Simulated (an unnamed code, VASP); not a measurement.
TiC3 in VASP and in the unnamed code

```
Ti C
1.0
     4.88442    0.00000    0.00000
    -2.44221    4.23004    0.00000
     0.00000    0.00000    5.34738
Ti C
1 3
Direct
  0.00000 0.00000 0.00000
  0.00000 0.00000 0.50000
  0.33333 0.66667 0.00000
  0.66667 0.33333 0.00000
```

Alike in both runs: task relaxation of cell and atoms; functional PBE; k mesh 6 × 6 × 4; occupations gaussian, width 0.1 eV; no spin polarisation.

```csv
,VASP,unnamed code
version,VASP 6.6.1,unnamed code
potentials or method,"VASP PAW PBE potentials, release 64 (Ti_sv, C), cutoff 600 eV","scalar-relativistic, plane waves, PAW"
valence electrons in the cell,24,24
```

|  | VASP | unnamed code | unnamed code less VASP |
| --- | --- | --- | --- |
| gap on the k mesh at the Fermi level, each at its own relaxed structure (eV) | none | none | - |
| relaxed volume (Å³/atom) | 12.47 | 12.50 | +0.035 |
| relaxed cell length with the largest relative difference (Å) | 4.038 | 4.042 | +0.0038 |

A gap of «none» marks a metal or a gap that the smearing closes.

Noted on VASP's run: the volume moved by over 15 %.

Run times:

|  | VASP | unnamed code |
| --- | --- | --- |
| wall time | not given | 24 s |
| run on | 1 core | 1 thread |
| processor | AMD EPYC 7R13 | Intel Xeon at 2.7 GHz |
| launch command | `mpirun -np 1 vasp_std > vasp.out` | `dft run input.yaml --threads 1 --pin off --max-ram 2560MiB --backend cpu --events-out ev --progress --plain --runs-dir out` |

Each run was timed once on a host shared with other jobs, which can slow it. The unnamed code's time covers its whole relaxation, of 10 steps. The unnamed code was a development build.
